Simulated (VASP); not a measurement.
# GaAs (F-43m) in VASP: further runs

The runs below take GaAs through elastic constants, with r2SCAN.

All numbers are computed with VASP 6.6.1; they aren't measurements. Logs are shortened: lines on timing, memory, paths and dates and some standing lists are left out, and cuts for length are marked.

## Step 1: The cell of the first run

It takes space group F-43m (No. 216, cubic). Conventional cell: a = 5.517 Å, b = 5.517 Å, c = 5.517 Å, α = 90.00°, β = 90.00°, γ = 90.00°. Ga (site symmetry -43m) has 4 As at 2.39 Å within 3.2 Å. Within 3.2 Å of As (site symmetry -43m) lie 4 Ga at 2.39 Å.

## Step 2: Elastic constants, r2SCAN

INCAR

```
SYSTEM = GaAs
  PREC = Accurate
  ENCUT = 600
  EDIFF = 1E-8
  ISMEAR = 0
  SIGMA = 0.01
  LREAL = .FALSE.
  LASPH = .TRUE.
  NELM = 80
  ALGO = Normal
  ISIF = 3
  LWAVE = .FALSE.
  LCHARG = .TRUE.
  METAGGA = R2SCAN
  LMIXTAU = .TRUE.
  IBRION = 6
  NFREE = 2
  POTIM = 0.015
  NSW = 1
```

KPOINTS

```
regular mesh
0
G
  8 8 8
  0 0 0
```

POSCAR

```
GaAs
1.0
    0.0000000000      2.7584331366      2.7584331366
    2.7584331366      0.0000000000      2.7584331366
    2.7584331366      2.7584331366      0.0000000000
Ga As
1 1
Direct
    0.0000000000      0.0000000000      0.0000000000
    0.7500000000      0.7500000000      0.7500000000
```

Potentials or basis: VASP PAW PBE potentials, release 64 (Ga_d, As).

Launch:

```sh
> cat potpaw_PBE.64/Ga_d/POTCAR potpaw_PBE.64/As/POTCAR > POTCAR
> mpirun -np 1 vasp_std > vasp.out
```

OUTCAR:

```text
SYSTEM = GaAs
   PREC = Accurate
   ENCUT = 600
   EDIFF = 1E-8
   ISMEAR = 0
   LREAL = .FALSE.
   LASPH = .TRUE.
   NELM = 80
   ISIF = 3
   METAGGA = R2SCAN
   IBRION = 6
   NFREE = 2
   POTIM = 0.015
   NSW = 1

 ion  position               nearest neighbor table
   1  0.000  0.000  0.000-   2 2.39   2 2.39   2 2.39   2 2.39
   2  0.750  0.750  0.750-   1 2.39   1 2.39   1 2.39   1 2.39

  LATTYP: Found a face centered cubic cell.
 ALAT       =     5.5168662732

  Lattice vectors:

 A1 = (   0.0000000000,   2.7584331366,   2.7584331366)
 A2 = (   2.7584331366,   0.0000000000,   2.7584331366)
 A3 = (   2.7584331366,   2.7584331366,   0.0000000000)

Analysis of symmetry for initial positions (statically):
=====================================================================
 Subroutine PRICEL returns:
 Original cell was already a primitive cell.

 Routine SETGRP: Setting up the symmetry group for a
 face centered cubic supercell.

 Subroutine GETGRP returns: Found 24 space group operations
 (whereof 24 operations were pure point group operations)
 out of a pool of 48 trial point group operations.

The static configuration has the point symmetry T_d .

Analysis of symmetry for dynamics (positions and initial velocities):
=====================================================================
 Subroutine PRICEL returns:
 Original cell was already a primitive cell.

 Routine SETGRP: Setting up the symmetry group for a
 face centered cubic supercell.

 Subroutine GETGRP returns: Found 24 space group operations
 (whereof 24 operations were pure point group operations)
 out of a pool of 48 trial point group operations.

The dynamic configuration has the point symmetry T_d .

 Subroutine INISYM returns: Found 24 space group operations
 (whereof 24 operations are pure point group operations),
 and found     1 'primitive' translations

----------------------------------------------------------------------------------------

                                     Primitive cell

  volume of cell :      41.9776

  direct lattice vectors                    reciprocal lattice vectors
     0.000000000  2.758433137  2.758433137    -0.181262324  0.181262324  0.181262324
     2.758433137  0.000000000  2.758433137     0.181262324 -0.181262324  0.181262324
     2.758433137  2.758433137  0.000000000     0.181262324  0.181262324 -0.181262324

  length of vectors
     3.901013553  3.901013553  3.901013553     0.313955554  0.313955554  0.313955554

  position of ions in fractional coordinates (direct lattice)
     0.000000000  0.000000000  0.000000000
     0.750000000  0.750000000  0.750000000

  ion indices of the primitive-cell ions
   primitive index   ion index
                 1           1
                 2           2

----------------------------------------------------------------------------------------

 KPOINTS: regular mesh

Automatic generation of k-mesh.
 Grid dimensions read from file:
 generate k-points for:    8    8    8

 Generating k-lattice:

  Cartesian coordinates                     Fractional coordinates (reciprocal lattice)
    -0.022657790  0.022657790  0.022657790     0.125000000  0.000000000  0.000000000
     0.022657790 -0.022657790  0.022657790     0.000000000  0.125000000  0.000000000
     0.022657790  0.022657790 -0.022657790     0.000000000  0.000000000  0.125000000

  Length of vectors
[... 111 lines left out ...]
  -------------------------------------------------------------------------------------
  Total        1.8548962      1.8548962      1.8548962      0.0000000      0.0000000      0.0000000
  in kB       70.7966678     70.7966678     70.7966678      0.0000000      0.0000000      0.0000000
  external PRESSURE =      70.7966678 kB  Pullay stress =       0.0000000 kB
[... 89 lines left out ...]
  FREE ENERGIE OF THE ION-ELECTRON SYSTEM (eV)
  ---------------------------------------------------
  free  energy   TOTEN  =       -26.9485777827 eV

  energy  without entropy=      -26.9485777827  energy(sigma->0) =      -26.94857778

[... ionic steps 4 to 14 ...]

--------------------------------------- Ionic step       15  -------------------------------------------

 number of electron      17.9999996 magnetization

------------------------ aborting loop because EDIFF is reached ----------------------------------------
[... 67 lines left out ...]
--------------------------------------- Ionic step       17  -------------------------------------------

 number of electron      17.9999991 magnetization

 Free energy of the ion-electron system (eV)
  ---------------------------------------------------
  ext. energy  EPLUGINS =         0.00000000
  ---------------------------------------------------
  free energy    TOTEN  =       -26.97942866 eV

  energy without entropy =      -26.97942866  energy(sigma->0) =      -26.97942866

 E-fermi :   4.5810     XC(G=0): -10.6133

 val. band max:        4.4534964404   @ k =   0.0000   0.0000   0.0000
 cond. band min:       5.9780349010   @ k =   0.5000   0.0000   0.0000
 fundamental gap:      1.5245384606
 Fermi energy:         4.5810006774

 k-point     1 :       0.0000    0.0000    0.0000
  band No.  band energies     occupation
      1     -10.9834      2.00000
      2     -10.9812      2.00000
      3     -10.9783      2.00000
      4     -10.8693      2.00000
      5     -10.8693      2.00000
      6      -9.3798      2.00000
      7       4.3545      2.00000
      8       4.4052      2.00000
      9       4.4535      2.00000
     10       6.0067      0.00000
     11       8.4222      0.00000
     12       8.4540      0.00000
     13       8.4882      0.00000
[... 354 lines left out ...]
  band No.  band energies     occupation
      1     -11.1102      2.00000
      2     -10.9466      2.00000
      3     -10.9372      2.00000
      4     -10.8754      2.00000
      5     -10.8647      2.00000
      6      -6.8858      2.00000
      7      -2.5945      2.00000
      8       0.8169      2.00000
      9       2.1688      2.00000
     10       8.0212      0.00000
     11       8.8899      0.00000
     12      11.4669      0.00000
     13      12.9539      0.00000

 [... further k-points ...]

------------------------ aborting loop because EDIFF is reached ----------------------------------------

  FORCE on cell =-STRESS in cart. coord.  units (eV):
  Direction    XX          YY          ZZ          XY          YZ          ZX
  --------------------------------------------------------------------------------------
  -------------------------------------------------------------------------------------
  Total        1.8548341      1.8581158      1.8581158      0.0000000     -0.1553570      0.0000000
  in kB       70.7942957     70.9195517     70.9195517      0.0000000     -5.9295808      0.0000000
  external PRESSURE =      70.8777997 kB  Pullay stress =       0.0000000 kB
[... 17 lines left out ...]
  FREE ENERGIE OF THE ION-ELECTRON SYSTEM (eV)
  ---------------------------------------------------
  free  energy   TOTEN  =       -26.9794286620 eV

  energy  without entropy=      -26.9794286620  energy(sigma->0) =      -26.97942866

 INTERNAL STRAIN TENSORS FROM STRAINED CELLS
 ============================================

 INTERNAL STRAIN TENSOR FOR ION    1 for displacements in x,y,z  (eV/Angst):
          X           Y           Z          XY          YZ          ZX
  --------------------------------------------------------------------------------
  x    -0.00000     0.00000    -0.00000    -0.00000   -10.30821     0.00000
  y    -0.00000     0.00000    -0.00000    -0.00000    -0.00000   -10.30783
  z    -0.00000     0.00000    -0.00000   -10.30718    -0.00000     0.00000

 INTERNAL STRAIN TENSORS FROM DISPLACED ATOMS
 ============================================

 INTERNAL STRAIN TENSOR FOR ION    1 for displacements in x,y,z  (eV/Angst):
          X           Y           Z          XY          YZ          ZX
  --------------------------------------------------------------------------------
  x    -0.00000    -0.00000    -0.00000     0.00000   -10.28164     0.00000
  y    -0.00000     0.00000    -0.00000     0.00000     0.00000   -10.28164
  z    -0.00000    -0.00000    -0.00000   -10.28164     0.00000     0.00000

 INTERNAL STRAIN TENSOR FOR ION    2 for displacements in x,y,z  (eV/Angst):
          X           Y           Z          XY          YZ          ZX
  --------------------------------------------------------------------------------
  x     0.00000     0.00000     0.00000     0.00000    10.33869     0.00000
  y     0.00000     0.00000     0.00000     0.00000     0.00000    10.33869
  z     0.00000     0.00000     0.00000    10.33869     0.00000     0.00000

 Eigenvectors and eigenvalues of the dynamical matrix
 ----------------------------------------------------

   1 f  =    8.797682 THz    55.277465 2PiTHz  293.459079 cm-1    36.384272 meV
             X         Y         Z           dx          dy          dz
      0.000000  0.000000  0.000000    -0.720257    0.000000    0.000000
      4.137650  4.137650  4.137650     0.693707    0.000000    0.000000
[... 21 lines left out ...]
   6 f/i=    0.007036 THz     0.044208 2PiTHz    0.234694 cm-1     0.029098 meV
             X         Y         Z           dx          dy          dz
      0.000000  0.000000  0.000000     0.000000   -0.581346   -0.378506
      4.137650  4.137650  4.137650     0.000000   -0.603596   -0.392992

--------------------------------------------------------------------------------------------------------

 ELASTIC MODULI CONTR FROM IONIC RELAXATION (kBar)
 Direction    XX          YY          ZZ          XY          YZ          ZX
 --------------------------------------------------------------------------------
 XX          -0.0000     -0.0000     -0.0000     -0.0000     -0.0000     -0.0000
 YY          -0.0000     -0.0000     -0.0000     -0.0000     -0.0000      0.0000
 ZZ          -0.0000     -0.0000     -0.0000     -0.0000     -0.0000     -0.0000
 XY          -0.0000     -0.0000     -0.0000   -354.7562      0.0000      0.0000
 YZ          -0.0000     -0.0000     -0.0000      0.0000   -354.7562      0.0000
 ZX          -0.0000      0.0000     -0.0000      0.0000      0.0000   -354.7562
 --------------------------------------------------------------------------------

 TOTAL ELASTIC MODULI (kBar)
 Direction    XX          YY          ZZ          XY          YZ          ZX
 --------------------------------------------------------------------------------
 XX        1413.2195    742.3311    742.3311      0.0000     -0.0000     -0.0000
 YY         742.3311   1413.2195    742.3311     -0.0000      0.0000      0.0000
 ZZ         742.3311    742.3311   1413.2195     -0.0000      0.0000     -0.0000
 XY           0.0000     -0.0000     -0.0000    672.7215      0.0000      0.0000
 YZ          -0.0000      0.0000      0.0000      0.0000    672.7215      0.0000
 ZX          -0.0000      0.0000     -0.0000      0.0000      0.0000    672.7215
 --------------------------------------------------------------------------------
```

It took 2.1 h on 1 thread of Oxide Virtual Turin-like, shared host; peak memory 0.32 GiB.

Results:

- Elastic constants C11, C12, C44: 148, 81, 67 GPa
- Voigt bulk modulus: 104 GPa
- Highest phonon frequency at Γ, LO-TO splitting left out: 293 cm⁻¹

Phonon frequencies in cm⁻¹ (negative: imaginary):
| q point | frequencies |
| --- | --- |
| (0.000, 0.000, 0.000) | 0 0 0 293 293 293 |

Elastic tensor in Voigt notation (GPa, in the Cartesian axes of the cell as first typed):
```
148  81  81   0   0   0
 81 148  81   0   0   0
 81  81 148   0   0   0
  0   0   0  67   0   0
  0   0   0   0  67   0
  0   0   0   0   0  67
```

Clamped-ion elastic tensor (GPa):
```
148  81  81   0   0   0
 81 148  81   0   0   0
 81  81 148   0   0   0
  0   0   0 103   0   0
  0   0   0   0 103   0
  0   0   0   0   0 103
```

Pressure term: the cell is under a pressure of 7.1 GPa, the mean of the first three numbers on OUTCAR's first "in kB" line. By the convention of its IBRION = 6 tables, VASP leaves the pressure out of the nine constants of the upper-left block (C11, C12, …, C33). The slopes of stress against strain, which give the moduli and decide stability, include it. So 7.1 GPa was added to those nine, and the others, such as C44, are unchanged. That makes C11 148 GPa in place of 141, and the Voigt bulk modulus 104 GPa in place of 97. The table in the OUTCAR excerpt is as VASP printed it.

Caveat: the cell is under stress, which shifts elastic constants; the PAW data sets were made with another functional, which shifts forces and pressure a little.

## Step 3: Elastic constants, r2SCAN

This run uses another cell than the first one, of 20.42 Å³/atom.

INCAR

```
SYSTEM = GaAs
PREC = Accurate
ENCUT = 600
EDIFF = 1E-8
ISMEAR = 0
SIGMA = 0.01
LREAL = .FALSE.
LASPH = .TRUE.
NELM = 60
ALGO = Normal
ISIF = 3
LWAVE = .FALSE.
LCHARG = .TRUE.
METAGGA = R2SCAN
LMIXTAU = .TRUE.
NBANDS = 16
IBRION = 6
NFREE = 2
POTIM = 0.015
NSW = 1
```

KPOINTS is that of step 2.

POSCAR

```
GaAs
1.0
    0.0000000000      2.7332779449      2.7332779449
    2.7332779449      0.0000000000      2.7332779449
    2.7332779449      2.7332779449      0.0000000000
Ga As
1 1
Direct
    0.0000000000      0.0000000000      0.0000000000
    0.7500000000      0.7500000000      0.7500000000
```

Potentials or basis: VASP PAW PBE potentials, release 64 (Ga_d, As).

Launch:

```sh
> cat potpaw_PBE.64/Ga_d/POTCAR potpaw_PBE.64/As/POTCAR > POTCAR
> mpirun -np 1 vasp_std > vasp.out
```

It took 2 h on 1 thread of Oxide Virtual Turin-like, shared host; peak memory 0.33 GiB.

The run converged. Its results:

```yaml
Elastic_constants_C11_C12_C44: 161, 94, 70 GPa
Voigt_bulk_modulus: 116 GPa
Highest_phonon_frequency_at_Γ_LO-TO_splitting_left_out: 305 cm⁻¹
```

Phonon frequencies in cm⁻¹ (negative: imaginary):
```
              q point           frequencies
(0.000, 0.000, 0.000)  -2 -2 -2 305 305 305
```

Elastic tensor in Voigt notation (GPa, in the Cartesian axes of the cell as first typed):
```
161  94  94   0   0   0
 94 161  94   0   0   0
 94  94 161   0   0   0
  0   0   0  70   0   0
  0   0   0   0  70   0
  0   0   0   0   0  70
```

Clamped-ion elastic tensor (GPa):
```
161  94  94   0   0   0
 94 161  94   0   0   0
 94  94 161   0   0   0
  0   0   0 112   0   0
  0   0   0   0 112   0
  0   0   0   0   0 112
```

Pressure term: here the cell is under a pressure of 10.1 GPa, so 10.1 GPa was added to the nine constants of the upper-left block (C11, C12, …, C33). That makes C11 161 GPa in place of 151, and the Voigt bulk modulus 116 GPa in place of 106.

Caveat: the cell is under stress, which shifts elastic constants; the PAW data sets were made with another functional, which shifts forces and pressure a little.
